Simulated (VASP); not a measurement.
# AlV2C (P6/mmm) in VASP: further runs

AlV2C is run at these levels: PBE; tasks: single point, relaxation of cell and atoms.

All numbers are computed with VASP 6.6.1; they aren't measurements. Logs are shortened: lines on timing, memory, paths and dates and some standing lists are left out, and cuts for length are marked.

## Step 1: The cell of the first run

Symmetry: P6/mmm, No. 191, hexagonal system. Conventional cell: a = 3.964 Å, b = 3.964 Å, c = 3.844 Å, α = 90.00°, β = 90.00°, γ = 120.00°. Within 2.5 Å of Al (site symmetry 6/mmm) lie 2 C at 1.92 Å. Within 3.0 Å of V (site symmetry -6m2) lie 3 V at 2.29 Å and 3 C at 2.29 Å and 6 Al at 2.99 Å. Within 2.5 Å of C (site symmetry 6/mmm) lie 2 Al at 1.92 Å and 6 V at 2.29 Å.

The cell was generated, and may not be a known phase.

## Step 2: Single point, PBE

File INCAR:

```
  PREC = Accurate
  ENCUT = 520
  EDIFF = 1E-7
  ISMEAR = 0
  SIGMA = 0.1
  LREAL = F
  LASPH = T
  NELM = 80
  ALGO = Normal
  ISIF = 2
  LWAVE = F
  LCHARG = F
  GGA = PE
  NBANDS = 24
```

File KPOINTS:

```
regular mesh
0
Gamma
  12 12 12
```

File POSCAR:

```
AlV2C
1.0
    3.9639745147      0.0000000000      0.0000000000
   -1.9819872574      3.4329026297      0.0000000000
    0.0000000000      0.0000000000      3.8440091344
Al V C
1 2 1
Direct
    0.0000000000      0.0000000000      0.5000000000
    0.3333333333      0.6666666667      0.0000000000
    0.6666666667      0.3333333333      0.0000000000
    0.0000000000      0.0000000000      0.0000000000
```

Potentials or basis: VASP PAW PBE potentials, release 64 (Al, V_sv, C).

Run with:

```
$ cat potpaw_PBE.64/Al/POTCAR potpaw_PBE.64/V_sv/POTCAR potpaw_PBE.64/C/POTCAR > POTCAR
$ mpirun -np 1 vasp_std > vasp.out
```

OUTCAR:

```text
PREC = Accurate
   ENCUT = 520
   EDIFF = 1E-7
   ISMEAR = 0
   LREAL = F
   LASPH = T
   NELM = 80
   ISIF = 2
   GGA = PE

 ion  position               nearest neighbor table
   1  0.000  0.000  0.500-   4 1.92   4 1.92   2 2.99   2 2.99   3 2.99   3 2.99   3 2.99   3 2.99
                             2 2.99   2 2.99   3 2.99   3 2.99   2 2.99   2 2.99
   2  0.333  0.667  0.000-   3 2.29   3 2.29   4 2.29   4 2.29   4 2.29   3 2.29   1 2.99   1 2.99
                             1 2.99   1 2.99   1 2.99   1 2.99
   3  0.667  0.333  0.000-   2 2.29   2 2.29   4 2.29   4 2.29   4 2.29   2 2.29   1 2.99   1 2.99
                             1 2.99   1 2.99   1 2.99   1 2.99
   4  0.000  0.000  0.000-   1 1.92   1 1.92   3 2.29   2 2.29   3 2.29   2 2.29   3 2.29   2 2.29

  LATTYP: Found a hexagonal cell.
 ALAT       =     3.9639745147
 C/A-ratio  =     0.9697360869

  Lattice vectors:

 A1 = (   3.9639745147,   0.0000000000,   0.0000000000)
 A2 = (  -1.9819872574,   3.4329026297,   0.0000000000)
 A3 = (   0.0000000000,   0.0000000000,   3.8440091344)

Analysis of symmetry for initial positions (statically):
=====================================================================
 Subroutine PRICEL returns:
 Original cell was already a primitive cell.

 Routine SETGRP: Setting up the symmetry group for a
 hexagonal supercell.

 Subroutine GETGRP returns: Found 24 space group operations
 (whereof 24 operations were pure point group operations)
 out of a pool of 24 trial point group operations.

The static configuration has the point symmetry D_6h.

Analysis of symmetry for dynamics (positions and initial velocities):
=====================================================================
 Subroutine PRICEL returns:
 Original cell was already a primitive cell.

 Routine SETGRP: Setting up the symmetry group for a
 hexagonal supercell.

 Subroutine GETGRP returns: Found 24 space group operations
 (whereof 24 operations were pure point group operations)
 out of a pool of 24 trial point group operations.

The dynamic configuration has the point symmetry D_6h.

 Subroutine INISYM returns: Found 24 space group operations
 (whereof 24 operations are pure point group operations),
 and found     1 'primitive' translations

----------------------------------------------------------------------------------------

                                     Primitive cell

  volume of cell :      52.3090

[... 91 lines left out ...]
   NELM   =     80;   NELMIN=  2; NELMDL= -5     # of ELM steps
   EDIFF  = 0.1E-06   stopping-criterion for ELM
   LREAL  =      F    real-space projection
   EDIFFG = 0.1E-05   stopping-criterion for IOM
   NSW    =      0    number of steps for IOM
   IBRION =     -1    ionic relax: 0-MD 1-quasi-New 2-CG
   NFREE  =      0    steps in history (QN), initial steepest desc. (CG)
   ISIF   =      2    stress and relaxation
   ISYM   =      2    0-nonsym 1-usesym 2-fastsym
   POTIM  = 0.5000    time-step for ionic-motion
   TEBEG  =    0.0;   TEEND  =   0.0 temperature during run
   PSTRESS=    0.0 pullay stress
   NELECT =      33.0000    total number of electrons
   NUPDOWN=      -1.0000    fix difference up-down
   EMIN   =  10.00;   EMAX   =-10.00  energy-range for DOS
   EFERMI =   0.00;   METHOD = LEGACY
   ISMEAR =     0;   SIGMA  =   0.10  broadening in eV -4-tet -1-fermi 0-gaus
   EFERMI_NEDOS =   21; number of points for ismear=-14 and -15
   IALGO  =     38    algorithm
   IMIX   =      4    mixing-type and parameters
     AMIX     =   0.40;   BMIX     =  1.00
     AMIX_MAG =   1.60;   BMIX_MAG =  1.00
  volume/ion in A,a.u.               =      13.08        88.25
  Fermi-wavevector in a.u.,A,eV,Ry     =   1.404065  2.653298 26.822507  1.971399
  Thomas-Fermi vector in A             =   2.526664
   LORBIT       =      0    0 simple, 1 ext, 2 COOP (PROOUT), +10 PAW based schemes
   GGA     = PE    functional components
   LHFCALC =     F    Hartree Fock is set to
   AEXX    =    0.0000 exact exchange contribution
   IVDW    =     0    specifies the selected vdW correction
   LEPSILON=     F    determine dielectric tensor
   LRPA    =     F    only Hartree local field effects (RPA)
 non-spin polarized calculation
 Gauss-broadening in eV      SIGMA  =   0.10
  energy-cutoff  :      520.00
  volume of cell :       52.31
 maximum number of plane-waves:      1427
 NGX is ok and might be reduce to    30
   NGX = 15   NGY = 15   NGZ = 15

 number of electron      33.0000013 magnetization

 Free energy of the ion-electron system (eV)
  ---------------------------------------------------
  ext. energy  EPLUGINS =         0.00000000
  ---------------------------------------------------
  free energy    TOTEN  =       -28.83868750 eV

  energy without entropy =      -28.80871148  energy(sigma->0) =      -28.82369949

 E-fermi :   8.6324     XC(G=0): -11.5915

 val. band max:        8.6300234722   @ k =   0.4167  -0.0000   0.2500
 cond. band min:       8.6345252917   @ k =   0.1667   0.0000   0.1667
 fundamental gap:      0.0045018195
 Fermi energy:         8.6323507947

 k-point     1 :       0.0000    0.0000    0.0000
  band No.  band energies     occupation
      1     -55.4966      2.00000
      2     -55.0229      2.00000
      3     -29.6986      2.00000
      4     -29.6986      2.00000
      5     -29.4386      2.00000
      6     -29.1063      2.00000
[... 637 lines left out ...]
     23      11.8776      0.00000
     24      13.0927      0.00000

 [... further k-points ...]

------------------------ aborting loop because EDIFF is reached ----------------------------------------

  FORCE on cell =-STRESS in cart. coord.  units (eV):
  Direction    XX          YY          ZZ          XY          YZ          ZX
  --------------------------------------------------------------------------------------
  -------------------------------------------------------------------------------------
  Total        0.1634408      0.1634408     -0.0116226     -0.0000000      0.0000000      0.0000000
  in kB        5.0060398      5.0060398     -0.3559883     -0.0000000      0.0000000      0.0000000
  external PRESSURE =       3.2186971 kB  Pullay stress =       0.0000000 kB

 VOLUME and BASIS-vectors are now :
 -----------------------------------------------------------------------------
  energy-cutoff  :      520.00
  volume of cell :       52.31
      direct lattice vectors                 reciprocal lattice vectors
     3.963974515  0.000000000  0.000000000     0.252272056  0.145649339  0.000000000
    -1.981987257  3.432902630  0.000000000     0.000000000  0.291298679  0.000000000
     0.000000000  0.000000000  3.844009134     0.000000000  0.000000000  0.260145063

 POSITION                                       TOTAL-FORCE (eV/Angst)
 -----------------------------------------------------------------------------------
      0.00000      0.00000      1.92200        -0.000000      0.000000      0.000000
     -0.00000      2.28860      0.00000         0.000000     -0.000000      0.000000
      1.98199      1.14430      0.00000        -0.000000      0.000000      0.000000
      0.00000      0.00000      0.00000        -0.000000      0.000000      0.000000
 -----------------------------------------------------------------------------------
    total drift:                               -0.000000      0.000000      0.000000

  FREE ENERGIE OF THE ION-ELECTRON SYSTEM (eV)
  ---------------------------------------------------
  free  energy   TOTEN  =       -28.8386875008 eV

  energy  without entropy=      -28.8087114836  energy(sigma->0) =      -28.82369949
```

stdout:

```text
POSCAR found type information on POSCAR AlV C
 POSCAR found :  3 types and       4 ions
 scaLAPACK will be used
 LDA part: xc-table for (Slater+PW92), standard interpolation
 POSCAR, INCAR and KPOINTS ok, starting setup
 FFT: planning ... GRIDC
 FFT: planning ... GRID_SOFT
 FFT: planning ... GRID
 WAVECAR not read
 entering main loop
```

Run time: 3 min. Hardware: 1 thread of Intel Xeon 6975P-C (Granite Rapids), shared host; peak memory 0.28 GiB.

Results:

* Free energy: -28.8387 eV
* Pressure: 0.3 GPa
* Band gap on the k mesh: zero (an odd number of electrons rules out a gap without spin polarisation)

## Step 3: Relaxation of cell and atoms, PBE

This run uses another cell than the first one, of 13.05 Å³/atom.

File INCAR:

```
SYSTEM = AlV2C
PREC = Accurate
ENCUT = 600
EDIFF = 1E-7
ISMEAR = 0
SIGMA = 0.1
LREAL = .False.
LASPH = .True.
NELM = 60
ALGO = Normal
ISIF = 3
LWAVE = .False.
LCHARG = .False.
GGA = PE
IBRION = 2
NSW = 100
EDIFFG = -0.01
```

File KPOINTS:

```
regular mesh
0
Gamma
  12 12 12
  0 0 0
```

File POSCAR:

```
AlV2C
1.0
    3.9609912364      0.0000000000      0.0000000000
   -1.9804956182      3.4303190349      0.0000000000
    0.0000000000      0.0000000000      3.8415053552
Al V C
1 2 1
Direct
    0.0000000000      0.0000000000      0.5000000000
    0.3333333333      0.6666666667      0.0000000000
    0.6666666667      0.3333333333      0.0000000000
    0.0000000000      0.0000000000      0.0000000000
```

Potentials or basis: VASP PAW PBE potentials, release 64 (Al, V_sv, C).

Run with:

```
$ cat potpaw_PBE.64/Al/POTCAR potpaw_PBE.64/V_sv/POTCAR potpaw_PBE.64/C/POTCAR > POTCAR
$ mpirun -np 1 vasp_std > vasp.out
```

OUTCAR:

```text
SYSTEM = AlV2C
   PREC = Accurate
   ENCUT = 600
   EDIFF = 1E-7
   ISMEAR = 0
   LREAL = .False.
   LASPH = .True.
   NELM = 60
   ISIF = 3
   GGA = PE
   IBRION = 2
   NSW = 100
   EDIFFG = -0.01

 ion  position               nearest neighbor table
   1  0.000  0.000  0.500-   4 1.92   4 1.92   2 2.99   2 2.99   3 2.99   3 2.99   3 2.99   3 2.99
                             2 2.99   2 2.99   3 2.99   3 2.99   2 2.99   2 2.99
   2  0.333  0.667  0.000-   3 2.29   4 2.29   3 2.29   4 2.29   4 2.29   3 2.29   1 2.99   1 2.99
                             1 2.99   1 2.99   1 2.99   1 2.99
   3  0.667  0.333  0.000-   2 2.29   4 2.29   2 2.29   4 2.29   4 2.29   2 2.29   1 2.99   1 2.99
                             1 2.99   1 2.99   1 2.99   1 2.99
   4  0.000  0.000  0.000-   1 1.92   1 1.92   3 2.29   2 2.29   3 2.29   2 2.29   3 2.29   2 2.29

  LATTYP: Found a hexagonal cell.
 ALAT       =     3.9609912364
 C/A-ratio  =     0.9698343485

  Lattice vectors:

 A1 = (   3.9609912364,   0.0000000000,   0.0000000000)
 A2 = (  -1.9804956182,   3.4303190349,   0.0000000000)
 A3 = (   0.0000000000,   0.0000000000,   3.8415053552)

Analysis of symmetry for initial positions (statically):
=====================================================================
 Subroutine PRICEL returns:
 Original cell was already a primitive cell.

 Routine SETGRP: Setting up the symmetry group for a
 hexagonal supercell.

 Subroutine GETGRP returns: Found 24 space group operations
 (whereof 24 operations were pure point group operations)
 out of a pool of 24 trial point group operations.

The static configuration has the point symmetry D_6h.

Analysis of symmetry for dynamics (positions and initial velocities):
=====================================================================
 Subroutine PRICEL returns:
 Original cell was already a primitive cell.

 Routine SETGRP: Setting up the symmetry group for a
 hexagonal supercell.

[... 135 lines left out ...]
   AEXX    =    0.0000 exact exchange contribution
   IVDW    =     0    specifies the selected vdW correction
   LEPSILON=     F    determine dielectric tensor
   LRPA    =     F    only Hartree local field effects (RPA)
 conjugate gradient relaxation of ions
 non-spin polarized calculation
 Gauss-broadening in eV      SIGMA  =   0.10
  energy-cutoff  :      600.00
  volume of cell :       52.20
 maximum number of plane-waves:      1764
 NGX is ok and might be reduce to    32
   NGX = 15   NGY = 15   NGZ = 15

--------------------------------------- Ionic step        1  -------------------------------------------

 number of electron      33.0000003 magnetization

 Free energy of the ion-electron system (eV)
  ---------------------------------------------------
  ext. energy  EPLUGINS =         0.00000000
  ---------------------------------------------------
  free energy    TOTEN  =       -28.83911895 eV

  energy without entropy =      -28.80914235  energy(sigma->0) =      -28.82413065

------------------------ aborting loop because EDIFF is reached ----------------------------------------

  FORCE on cell =-STRESS in cart. coord.  units (eV):
  Direction    XX          YY          ZZ          XY          YZ          ZX
  --------------------------------------------------------------------------------------
  -------------------------------------------------------------------------------------
  Total        0.2606720      0.2606720      0.0650943      0.0000000      0.0000000      0.0000000
  in kB        8.0013843      8.0013843      1.9980834      0.0000000      0.0000000      0.0000000
  external PRESSURE =       6.0002840 kB  Pullay stress =       0.0000000 kB
[... 101 lines left out ...]
--------------------------------------- Ionic step        4  -------------------------------------------

 number of electron      33.0000002 magnetization

 Free energy of the ion-electron system (eV)
  ---------------------------------------------------
  ext. energy  EPLUGINS =         0.00000000
  ---------------------------------------------------
  free energy    TOTEN  =       -28.83960512 eV

  energy without entropy =      -28.80950848  energy(sigma->0) =      -28.82455680

 E-fermi :   8.6136     XC(G=0): -11.5851

 val. band max:        8.6127953198   @ k =   0.0833   0.0833   0.5000
 cond. band min:       8.6142655417   @ k =   0.1667   0.0000   0.1667
 fundamental gap:      0.0014702219
 Fermi energy:         8.6136024851

 k-point     1 :       0.0000    0.0000    0.0000
  band No.  band energies     occupation
      1     -55.5143      2.00000
      2     -55.0460      2.00000
      3     -29.7121      2.00000
      4     -29.7121      2.00000
      5     -29.4589      2.00000
      6     -29.1300      2.00000
[... 541 lines left out ...]
     19      10.5253      0.00000
     20      10.8322      0.00000

 [... further k-points ...]

------------------------ aborting loop because EDIFF is reached ----------------------------------------

  FORCE on cell =-STRESS in cart. coord.  units (eV):
  Direction    XX          YY          ZZ          XY          YZ          ZX
  --------------------------------------------------------------------------------------
  -------------------------------------------------------------------------------------
  Total        0.0005318      0.0005318     -0.0035422      0.0000000      0.0000000      0.0000000
  in kB        0.0162658      0.0162658     -0.1083379      0.0000000      0.0000000      0.0000000
  external PRESSURE =      -0.0252687 kB  Pullay stress =       0.0000000 kB
[... 19 lines left out ...]
  FREE ENERGIE OF THE ION-ELECTRON SYSTEM (eV)
  ---------------------------------------------------
  free  energy   TOTEN  =       -28.8396051169 eV

  energy  without entropy=      -28.8095084788  energy(sigma->0) =      -28.82455680

 reached required accuracy - stopping structural energy minimisation
```

OSZICAR:

```text
N       E                     dE             d eps       ncg     rms          rms(c)
DAV:   1     0.428749122929E+03    0.42875E+03   -0.20891E+04  5424   0.191E+03
DAV:   2    -0.530921137393E+01   -0.43406E+03   -0.42686E+03  5356   0.570E+02
DAV:   3    -0.335315445960E+02   -0.28222E+02   -0.27196E+02  7312   0.141E+02
[... 40 lines left out ...]
DAV:   3    -0.288396108466E+02    0.16999E-03   -0.10035E-03  6564   0.264E-01    0.224E-02
DAV:   4    -0.288396059264E+02    0.49201E-05   -0.27468E-05  5868   0.475E-02    0.757E-03
DAV:   5    -0.288396052771E+02    0.64929E-06   -0.50077E-06  6032   0.138E-02    0.283E-03
DAV:   6    -0.288396051213E+02    0.15579E-06   -0.59856E-07  5216   0.445E-03    0.134E-03
DAV:   7    -0.288396051169E+02    0.44311E-08   -0.18972E-07  4352   0.293E-03
   4 F= -.28839605E+02 E0= -.28824557E+02  d E =-.191749E-04
```

Wall time 6.9 min (1 thread of Intel Xeon 6975P-C (Granite Rapids), shared host); peak memory 0.32 GiB.

What came out:

```yaml
Free_energy: -28.8396 eV
Relaxed_volume: 13.10 Å³/atom
Relaxed_cell: a = 3.968 Å, b = 3.968 Å, c = 3.841 Å, α = 90.00°, β = 90.00°, γ = 120.00°
Space_group_after_relaxing_to_0.1_Å: P6/mmm (No. 191)
Energy_gained_by_relaxing: 0.1 meV/atom
Ionic_steps: 4
Pressure_after_relaxing: 0.0 GPa
Band_gap_on_the_k_mesh: zero (an odd number of electrons rules out a gap without spin polarisation)
```

Step by step:
```csv
step,energy change (eV),largest force (eV/Å),pressure (GPa),volume (Å³)
1,0.0000,0.0000,0.60,52.20
2,-0.0002,0.0000,-0.56,52.57
3,-0.0005,0.0000,-0.04,52.40
4,-0.0005,0.0000,0.00,52.38
```

Final structure:
```
Al V C
1.0
     3.96846    0.00000    0.00000
    -1.98423    3.43679    0.00000
     0.00000    0.00000    3.84089
Al V C
1 2 1
Direct
  0.00000 0.00000 0.50000
  0.33333 0.66667 0.00000
  0.66667 0.33333 0.00000
  0.00000 0.00000 0.00000
```

Levels at points of the mesh, in eV from the Fermi level:
| k point | band 14 | band 15 | band 16 | band 17 | band 18 | band 19 | band 20 |
| --- | --- | --- | --- | --- | --- | --- | --- |
| (0.00, 0.00, 0.00) | -0.62 | -0.62 | 0.13 | 0.13 | 1.27 | 1.28 | 1.49 |
| (0.50, 0.00, 0.00) | -1.96 | -1.34 | -0.87 | -0.37 | 0.66 | 1.04 | 2.35 |
| (0.00, 0.00, 0.50) | -1.26 | -0.08 | 0.28 | 0.28 | 0.43 | 0.50 | 0.50 |
| (0.50, 0.00, 0.50) | -2.50 | -1.46 | 0.19 | 0.41 | 0.79 | 1.61 | 2.24 |
